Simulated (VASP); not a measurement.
The system is In3B2H3.

```xyz
8
Lattice="4.8834 0.0000 0.0000 0.0000 4.8834 0.0000 0.0000 0.0000 4.8834" Properties=species:S:1:pos:R:3 pbc="T T T"
In    0.0000    2.4417    2.4417
In    2.4417    0.0000    2.4417
In    2.4417    2.4417    0.0000
B     0.0000    0.0000    0.0000
B     2.4417    2.4417    2.4417
H     2.4417    0.0000    0.0000
H     0.0000    2.4417    0.0000
H     0.0000    0.0000    2.4417
```

The cell was generated, and may not be a known phase.

```yaml
Program: VASP 6.6.1
Task: relaxation of cell and atoms
Functional: PBE
Potentials_or_basis: VASP PAW PBE potentials, release 64 (In_d, B, H)
Cutoff: 500 eV
k_mesh: 3 × 3 × 3
Occupations: gaussian, width 0.15 eV
Spin: no spin polarisation
```

At the start: pressure -3.3 GPa; volume 14.56 Å³/atom.

**Question.** Where does the relaxation end?

**Answer.** Over 3 steps the energy falls by 10.6 meV/atom and the volume is 13.61 Å³/atom (-6.5 %); space group Pm-3m (No. 221, to 0.1 Å) before and after.

The path:
| step | energy change (eV) | largest force (eV/Å) | pressure (GPa) | volume (Å³) |
| --- | --- | --- | --- | --- |
| 1 | 0.0000 | 0.0000 | -3.32 | 116.46 |
| 2 | -0.0739 | 0.0000 | -1.30 | 111.44 |
| 3 | -0.0851 | 0.0000 | -0.08 | 108.92 |

Final structure:
```cif
data_structure
_symmetry_space_group_name_H-M 'P 1'
_symmetry_Int_Tables_number 1
_cell_length_a 4.7756
_cell_length_b 4.7756
_cell_length_c 4.7756
_cell_angle_alpha 90.000
_cell_angle_beta 90.000
_cell_angle_gamma 90.000
_cell_volume 108.92
loop_
_atom_site_label
_atom_site_type_symbol
_atom_site_fract_x
_atom_site_fract_y
_atom_site_fract_z
_atom_site_occupancy
In1 In 0.00000 0.50000 0.50000 1
In2 In 0.50000 0.00000 0.50000 1
In3 In 0.50000 0.50000 0.00000 1
B1 B 0.00000 0.00000 0.00000 1
B2 B 0.50000 0.50000 0.50000 1
H1 H 0.50000 0.00000 0.00000 1
H2 H 0.00000 0.50000 0.00000 1
H3 H 0.00000 0.00000 0.50000 1
```

Caveat: the k points lie up to 0.44 Å⁻¹ apart in the final cell, too coarse for converged energies and pressures of a metal.

The PBE cell relaxation behind this (8 atoms in its input) took 86 s of wall time on one MPI rank of Intel Xeon 8259CL. The command was `mpirun -np 1 vasp_std > vasp.out`. The host was shared with other jobs, which can slow a run.
